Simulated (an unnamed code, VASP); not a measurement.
One calculation of CdS, two programs

File INCAR:

```
SYSTEM = CdS
ALGO = Normal
EDIFF = 1E-7
EDIFFG = -0.005
ENCUT = 500
GGA = PE
GGA_COMPAT = .FALSE.
IBRION = 2
ISIF = 3
ISMEAR = -1
LASPH = .TRUE.
LCHARG = .FALSE.
LREAL = .FALSE.
LWAVE = .FALSE.
NELM = 120
NELMIN = 4
NSW = 60
PREC = Accurate
SIGMA = 0.05
```

Contents of KPOINTS:

```
k-points
0
G
  14 14 14
  0 0 0
```

Contents of POSCAR:

```
CdS
1.0
    3.0150239690      0.0000000000      0.0000000000
    0.0000000000      3.0150239690      0.0000000000
    0.0000000000      0.0000000000      3.0150239690
Cd S
1 1
Direct
    0.0000000000      0.0000000000      0.0000000000
    0.5000000000      0.5000000000      0.5000000000
```

Input for the unnamed code:

```yaml
crystal:
  lattice:
    - [3.015023969, 0.0, 0.0]
    - [0.0, 3.015023969, 0.0]
    - [0.0, 0.0, 3.015023969]
  atoms:
    - { symbol: Cd, position: [0.0, 0.0, 0.0] }
    - { symbol: S, position: [0.5, 0.5, 0.5] }
kpoints:
  mp_grid: { grid: [14, 14, 14] }
scf:
  occupations: { method: fermi_dirac, width: 0.05 }
hamiltonian:
  xc: pbe
  pseudopotentials: { kind: paw }
output:
  forces: true
  stress: true
  write_density: true
  write_potential: true
  elf: true
  volumetric_format: npy
relax:
  f_tol: 0.005
  max_steps: 40
  cell: {}
```

Alike in both runs: task relaxation of cell and atoms; functional PBE; k mesh 14 × 14 × 14; occupations fermi-dirac, width 0.05 eV; no spin polarisation.

|  | VASP | unnamed code |
| --- | --- | --- |
| version | VASP 6.6.1 | unnamed code |
| potentials or method | VASP PAW PBE potentials, release 64 (Cd, S) | PAW with the unnamed code's default frozen-core files, scalar-relativistic |
| plane-wave cutoff (eV) | 500 | 420 |
| valence electrons in the cell | 18 | 26 |

|  | VASP | unnamed code | unnamed code less VASP |
| --- | --- | --- | --- |
| relaxed volume (Å³/atom) | 19.76 | 19.83 | +0.071 |
| relaxed cell length with the largest relative difference (Å) | 3.406 | 3.410 | +0.0041 |

VASP's potentials hold 18 valence electrons a cell and the unnamed code's 26, so a difference there can come from the potentials and not from the codes.

Noted on VASP's run: the volume moved by over 15 %.

Run times:

|  | unnamed code | VASP |
| --- | --- | --- |
| wall time | 18 s | not given |
| run on | 1 thread | 1 core |
| processor | Intel Xeon 6975P-C (Granite Rapids) | Intel Xeon Platinum 8559C (Emerald Rapids) |
| launch command | `dft run input.yaml --threads 1 --pin off --max-ram 2048MiB --backend cpu --events-out ev --progress --plain --runs-dir out` | `mpirun -np 1 vasp_std > vasp.out` |

Each run was timed once on a shared host, so it is rough. The unnamed code's time covers its whole relaxation, of 10 steps. The unnamed code was a development build.
